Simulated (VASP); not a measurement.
# BN (P-1) in VASP: electric field gradients with PBEsol

Aim: the electric field gradients of BN with PBEsol.

All numbers are computed with VASP 6.6.1; they aren't measurements. Logs are shortened: lines on timing, memory, paths and dates and some standing lists are left out, and cuts for length are marked.

## Step 1: The cell of the first run

The typed cell holds 4 atoms: a = 2.505 Å, b = 2.537 Å, c = 6.663 Å, α = 90.62°, β = 91.71°, γ = 121.27°.

## Step 2: Electric field gradients, PBEsol (equal xy, yz and zx shear strains of -3 %)

Input file INCAR:

```
PREC = Accurate
ENCUT = 520
EDIFF = 1E-8
ISMEAR = -1
SIGMA = 0.02
LREAL = False
LASPH = True
NELM = 100
ALGO = Normal
ISIF = 2
LWAVE = False
LCHARG = False
GGA = PS
LEFG = True
NBANDS = 16
```

Input file KPOINTS:

```
regular mesh
0
Gamma
  11 11 4
```

Input file POSCAR:

```
BN
1.0
    2.5039917043     -0.0375598756     -0.0375598756
   -1.2845236586      2.1873003646     -0.0137478686
   -0.0999180000     -0.0999180000      6.6612000000
B N
2 2
Direct
    0.3333333333      0.6666666667      0.2500000000
    0.6666666667      0.3333333333      0.7500000000
    0.3333333333      0.6666666667      0.7500000000
    0.6666666667      0.3333333333      0.2500000000
```

Potentials or basis: VASP PAW PBE potentials, release 64 (B, N).

Started as:

```
$ cat potpaw_PBE.64/B/POTCAR potpaw_PBE.64/N/POTCAR > POTCAR
$ mpirun -np 1 vasp_std > vasp.out
```

OUTCAR:

```text
PREC = Accurate
   ENCUT = 520
   EDIFF = 1E-8
   ISMEAR = -1
   LREAL = False
   LASPH = True
   NELM = 100
   ISIF = 2
   GGA = PS

 ion  position               nearest neighbor table
   1  0.333  0.667  0.250-   4 1.43   4 1.45   4 1.46
   2  0.667  0.333  0.750-   3 1.43   3 1.45   3 1.46
   3  0.333  0.667  0.750-   2 1.43   2 1.45   2 1.46
   4  0.667  0.333  0.250-   1 1.43   1 1.45   1 1.46

  LATTYP: Found a triclinic cell.
 ALAT       =     2.4720677517
 B/A-ratio  =     1.0131417463
 C/A-ratio  =     2.6951925556
 COS(alpha) =     0.0297616073
 COS(beta)  =     0.0411893908
 COS(gamma) =     0.4804578458

  Lattice vectors:

 A1 = (   1.2194680457,   2.1497404890,  -0.0513077442)
 A2 = (   2.5039917043,  -0.0375598756,  -0.0375598756)
 A3 = (   0.0999180000,   0.0999180000,  -6.6612000000)

Analysis of symmetry for initial positions (statically):
=====================================================================
 Subroutine PRICEL returns:
 Original cell was already a primitive cell.

 Routine SETGRP: Setting up the symmetry group for a
 triclinic supercell.

 Subroutine GETGRP returns: Found  2 space group operations
 (whereof  2 operations were pure point group operations)
 out of a pool of  2 trial point group operations.

The static configuration has the point symmetry S_2 .

Analysis of symmetry for dynamics (positions and initial velocities):
=====================================================================
 Subroutine PRICEL returns:
 Original cell was already a primitive cell.

 Routine SETGRP: Setting up the symmetry group for a
 triclinic supercell.

 Subroutine GETGRP returns: Found  2 space group operations
 (whereof  2 operations were pure point group operations)
 out of a pool of  2 trial point group operations.

The dynamic configuration has the point symmetry S_2 .

 Subroutine INISYM returns: Found  2 space group operations
 (whereof  2 operations are pure point group operations),
 and found     1 'primitive' translations

----------------------------------------------------------------------------------------

                                     Primitive cell

  volume of cell :      36.1454

  direct lattice vectors                    reciprocal lattice vectors
     2.503991704 -0.037559876 -0.037559876     0.403057732  0.236761783  0.009597293
    -1.284523659  2.187300365 -0.013747869     0.007025706  0.461354686  0.007025706
    -0.099918000 -0.099918000  6.661200000     0.002287184  0.002287183  0.150191716

  length of vectors
     2.504555039  2.536626287  6.662698601     0.467550837  0.461461665  0.150226543

  position of ions in fractional coordinates (direct lattice)
     0.333333333  0.666666667  0.250000000
     0.666666667  0.333333333  0.750000000
     0.333333333  0.666666667  0.750000000
     0.666666667  0.333333333  0.250000000

  ion indices of the primitive-cell ions
   primitive index   ion index
                 1           1
                 2           2
                 3           3
                 4           4

----------------------------------------------------------------------------------------

 KPOINTS: regular mesh

Automatic generation of k-mesh.
 Grid dimensions read from file:
 generate k-points for:   11   11    4

 Generating k-lattice:

  Cartesian coordinates                     Fractional coordinates (reciprocal lattice)
     0.036641612  0.021523798  0.000872481     0.090909091 -0.000000000  0.000000000
     0.000638701  0.041941335  0.000638701     0.000000000  0.090909091  0.000000000
     0.000571796  0.000571796  0.037547929    -0.000000000  0.000000000  0.250000000

  Length of vectors
     0.042504622  0.041951060  0.037556636

  Shift w.r.t. Gamma in fractional coordinates (k-lattice)
     0.000000000  0.000000000  0.000000000

 Subroutine IBZKPT returns following result:
 ===========================================

 Found    243 irreducible k-points:

 Following reciprocal coordinates:
            Coordinates               Weight
  0.000000  0.000000  0.000000      1.000000
  0.090909  0.000000 -0.000000      2.000000
  0.181818  0.000000 -0.000000      2.000000
  0.272727  0.000000 -0.000000      2.000000
  0.363636 -0.000000  0.000000      2.000000
  0.454545  0.000000 -0.000000      2.000000
[... 16 lines left out ...]
  0.454545  0.181818  0.000000      2.000000
 -0.454545  0.181818  0.000000      2.000000
 [... further k-points ...]
   k-points           NKPTS =    243   k-points in BZ     NKDIM =    243   number of bands    NBANDS=     16
   number of dos      NEDOS =    301   number of ions     NIONS =      4
   total plane-waves  NPLWV =  20000
   dimension x,y,z NGX =    20 NGY =   20 NGZ =   50
   dimension x,y,z NGXF=    40 NGYF=   40 NGZF=  100
   ions per type =               2   2
   NGX,Y,Z   is equivalent  to a cutoff of  13.28, 13.11, 12.48 a.u.
   NGXF,Y,Z  is equivalent  to a cutoff of  26.55, 26.22, 24.95 a.u.
 SYSTEM =  unknown system
   PREC   = accura    normal or accurate (medium, high low for compatibility)
   ISTART =      0    job   : 0-new  1-cont  2-samecut
   ICHARG =      2    charge: 1-file 2-atom 10-const
   ISPIN  =      1    spin polarized calculation?
   LNONCOLLINEAR =      F non collinear calculations
   LSORBIT =      F    spin-orbit coupling
   LASPH  =      T    aspherical Exc in radial PAW
   ENCUT  =  520.0 eV  38.22 Ry    6.18 a.u.   4.66  4.72 12.39*2*pi/ulx,y,z
   NELM   =    100;   NELMIN=  2; NELMDL= -5     # of ELM steps
   EDIFF  = 0.1E-07   stopping-criterion for ELM
   LREAL  =      F    real-space projection
   EDIFFG = 0.1E-06   stopping-criterion for IOM
   NSW    =      0    number of steps for IOM
   IBRION =     -1    ionic relax: 0-MD 1-quasi-New 2-CG
   NFREE  =      0    steps in history (QN), initial steepest desc. (CG)
   ISIF   =      2    stress and relaxation
   ISYM   =      2    0-nonsym 1-usesym 2-fastsym
   POTIM  = 0.5000    time-step for ionic-motion
   TEBEG  =    0.0;   TEEND  =   0.0 temperature during run
   PSTRESS=    0.0 pullay stress
   NELECT =      16.0000    total number of electrons
   NUPDOWN=      -1.0000    fix difference up-down
   EMIN   =  10.00;   EMAX   =-10.00  energy-range for DOS
   EFERMI =   0.00;   METHOD = LEGACY
   ISMEAR =    -1;   SIGMA  =   0.02  broadening in eV -4-tet -1-fermi 0-gaus
   EFERMI_NEDOS =   21; number of points for ismear=-14 and -15
   IALGO  =     38    algorithm
   IMIX   =      4    mixing-type and parameters
     AMIX     =   0.40;   BMIX     =  1.00
     AMIX_MAG =   1.60;   BMIX_MAG =  1.00
  volume/ion in A,a.u.               =       9.04        60.98
  Fermi-wavevector in a.u.,A,eV,Ry     =   1.247663  2.357741 21.179682  1.556663
  Thomas-Fermi vector in A             =   2.381785
   LORBIT       =      0    0 simple, 1 ext, 2 COOP (PROOUT), +10 PAW based schemes
   GGA     = PS    functional components
   LHFCALC =     F    Hartree Fock is set to
   AEXX    =    0.0000 exact exchange contribution
   IVDW    =     0    specifies the selected vdW correction
   LEPSILON=     F    determine dielectric tensor
   LRPA    =     F    only Hartree local field effects (RPA)
 non-spin polarized calculation
  energy-cutoff  :      520.00
  volume of cell :       36.15
 maximum number of plane-waves:       987
   NGX =  9   NGY =  9   NGZ = 25

 number of electron      15.9999997 magnetization

 Free energy of the ion-electron system (eV)
  ---------------------------------------------------
  ext. energy  EPLUGINS =         0.00000000
  ---------------------------------------------------
  free energy    TOTEN  =       -36.52760046 eV

  energy without entropy =      -36.52760046  energy(sigma->0) =      -36.52760046

 E-fermi :   2.6707     XC(G=0): -10.2867

 val. band max:        2.2066005791   @ k =   0.3636   0.2727   0.0000
 cond. band min:       6.3294408033   @ k =   0.4545   0.4545   0.0000
 fundamental gap:      4.1228402242
 Fermi energy:         2.6706613475

 k-point     1 :       0.0000    0.0000    0.0000
  band No.  band energies     occupation
      1     -15.5892      2.00000
      2     -15.2911      2.00000
      3      -4.1127      2.00000
      4      -1.9585      2.00000
      5       0.7947      2.00000
      6       0.8327      2.00000
[... 8 lines left out ...]
     15      14.7697      0.00000
     16      15.1652      0.00000

 k-point     2 :       0.0909    0.0000   -0.0000
  band No.  band energies     occupation
      1     -15.4221      2.00000
      2     -15.1297      2.00000
      3      -3.8826      2.00000
      4      -1.7531      2.00000
      5       0.2836      2.00000
      6       0.3089      2.00000
[... 8 lines left out ...]
     15      14.5830      0.00000
     16      15.3893      0.00000

 k-point     3 :       0.1818    0.0000   -0.0000
  band No.  band energies     occupation
      1     -14.9305      2.00000
      2     -14.6560      2.00000
      3      -3.2018      2.00000
      4      -1.3051      2.00000
      5      -1.2747      2.00000
      6      -1.1507      2.00000
[... 8 lines left out ...]
     15      16.2153      0.00000
     16      16.6896      0.00000

 k-point     4 :       0.2727    0.0000   -0.0000
  band No.  band energies     occupation
      1     -14.1542      2.00000
      2     -13.9112      2.00000
      3      -3.2962      2.00000
      4      -3.2413      2.00000
      5      -2.1070      2.00000
      6      -1.1551      2.00000
[... 8 lines left out ...]
     15      17.7362      0.00000
     16      18.8372      0.00000
[... 324 lines left out ...]
 k-point    22 :       0.3636    0.1818   -0.0000
  band No.  band energies     occupation
      1     -12.0913      2.00000
      2     -12.0127      2.00000
      3      -6.1898      2.00000
      4      -6.1240      2.00000
      5      -3.6112      2.00000
      6      -3.5354      2.00000
[... 8 lines left out ...]
     15      16.8107      0.00000
     16      19.8071      0.00000

 k-point    23 :       0.4545    0.1818    0.0000
  band No.  band energies     occupation
      1     -12.1227      2.00000
      2     -12.0376      2.00000
      3      -6.1419      2.00000
      4      -6.0750      2.00000
      5      -3.6341      2.00000
      6      -3.5605      2.00000
[... 8 lines left out ...]
     15      16.9871      0.00000
     16      19.8123      0.00000

 k-point    24 :      -0.4545    0.1818    0.0000
  band No.  band energies     occupation
      1     -12.8780      2.00000
      2     -12.7059      2.00000
      3      -5.0941      2.00000
      4      -5.0626      2.00000
      5      -3.1410      2.00000
      6      -3.0811      2.00000
[... 8 lines left out ...]
     15      17.1209      0.00000
     16      19.2350      0.00000

 [... further k-points ...]
[... 5 lines left out ...]
  --------------------------------------------------------------------------------------
  -------------------------------------------------------------------------------------
  Total        0.2342726      0.2260987      0.1689537      2.5073346     -0.0086181     -0.0087128
  in kB       10.3843501     10.0220348      7.4890314    111.1399457     -0.3820070     -0.3862020
  external PRESSURE =       9.2984721 kB  Pullay stress =       0.0000000 kB

 VOLUME and BASIS-vectors are now :
 -----------------------------------------------------------------------------
  energy-cutoff  :      520.00
  volume of cell :       36.15
      direct lattice vectors                 reciprocal lattice vectors
     2.503991704 -0.037559876 -0.037559876     0.403057732  0.236761783  0.009597293
    -1.284523659  2.187300365 -0.013747869     0.007025706  0.461354686  0.007025706
    -0.099918000 -0.099918000  6.661200000     0.002287184  0.002287183  0.150191716

 POSITION                                       TOTAL-FORCE (eV/Angst)
 -----------------------------------------------------------------------------------
     -0.04666      1.42070      1.64361         0.390291      0.027420     -0.007439
      1.16621      0.62912      4.96628        -0.390291     -0.027420      0.007439
     -0.09662      1.37074      4.97421         0.396899      0.027526     -0.005773
      1.21617      0.67908      1.63568        -0.396899     -0.027526      0.005773
 -----------------------------------------------------------------------------------
    total drift:                                0.000000     -0.000000     -0.000000

  FREE ENERGIE OF THE ION-ELECTRON SYSTEM (eV)
  ---------------------------------------------------
  free  energy   TOTEN  =       -36.5276004564 eV

  energy  without entropy=      -36.5276004564  energy(sigma->0) =      -36.52760046

 Electric field gradients (V/A^2)
---------------------------------------------------------------------
 ion       V_xx      V_yy      V_zz      V_xy      V_xz      V_yz
---------------------------------------------------------------------
   1     -17.327   -17.270    34.597    -1.272     0.813     0.812
   2     -17.327   -17.270    34.597    -1.272     0.813     0.812
   3      -2.070    -2.154     4.223    -5.469     0.059     0.061
   4      -2.070    -2.154     4.223    -5.469     0.059     0.061
---------------------------------------------------------------------

 Electric field gradients after diagonalization (V/A^2)
 (convention: |V_zz| > |V_xx| > |V_yy|)
----------------------------------------------------------------------
 ion       V_xx      V_yy      V_zz     asymmetry (V_yy - V_xx)/ V_zz
----------------------------------------------------------------------
   1     -18.596   -16.025    34.621       0.074
   2     -18.596   -16.025    34.621       0.074
   3       4.224     3.358    -7.582       0.114
   4       4.224     3.358    -7.582       0.114
----------------------------------------------------------------------

           NMR quadrupolar parameters

 Cq : quadrupolar parameter    Cq=e*Q*V_zz/h
 eta: asymmetry parameters     (V_yy - V_xx)/ V_zz
 Q  : nuclear electric quadrupole moment in mb (millibarn)
----------------------------------------------------------------------
 ion       Cq(MHz)       eta       Q (mb)
----------------------------------------------------------------------
   1       0.084       0.074       1.000
   2       0.084       0.074       1.000
   3      -0.018       0.114       1.000
   4      -0.018       0.114       1.000
----------------------------------------------------------------------
```

It took 85 s on 1 thread of Intel Xeon Platinum 8488C (Sapphire Rapids), shared host; peak memory 0.23 GiB.

What came out:

| Item | Value |
| --- | --- |
| Free energy | -36.5276 eV |
| Pressure | 0.9 GPa |
| Largest force | 0.398 eV/Å |
| Band gap on the k mesh | 4.12 eV (least direct gap 4.46 eV) |
| Largest electric field gradient by atom | B +34.6; N -7.6 V/Å² |

Forces in eV/Å, atoms in the order of the input:
```
B    0.390  0.027 -0.007
B   -0.390 -0.027  0.007
N    0.397  0.028 -0.006
N   -0.397 -0.028  0.006
```

Stress tensor (GPa, compression positive):
```
 1.04 11.11 -0.04
11.11  1.00 -0.04
-0.04 -0.04  0.75
```

Levels at points of the mesh, in eV from the valence-band top:
```csv
k point,band 6,band 7,band 8,band 9,band 10,band 11
"(0.00, 0.00, 0.00)",-1.37,-1.27,-1.23,5.00,10.11,10.97
"(0.00, 0.00, 0.50)",-1.39,-1.25,-1.25,7.38,7.38,11.14
```

Electric field gradients, principal values (V/Å²):
```tsv
atom	least	middle	greatest (by size)
1 B	-16.025	-18.596	34.621
2 B	-16.025	-18.596	34.621
3 N	3.358	4.224	-7.582
4 N	3.358	4.224	-7.582
```

Caveat: the cell differs from its parent crystal (equal xy, yz and zx shear strains of -3 %); without QUAD_EFG the Cq values of the log hold for a quadrupole moment of 1 mb, not for the nuclei; the PAW data sets were made with another functional, which shifts forces and pressure a little.
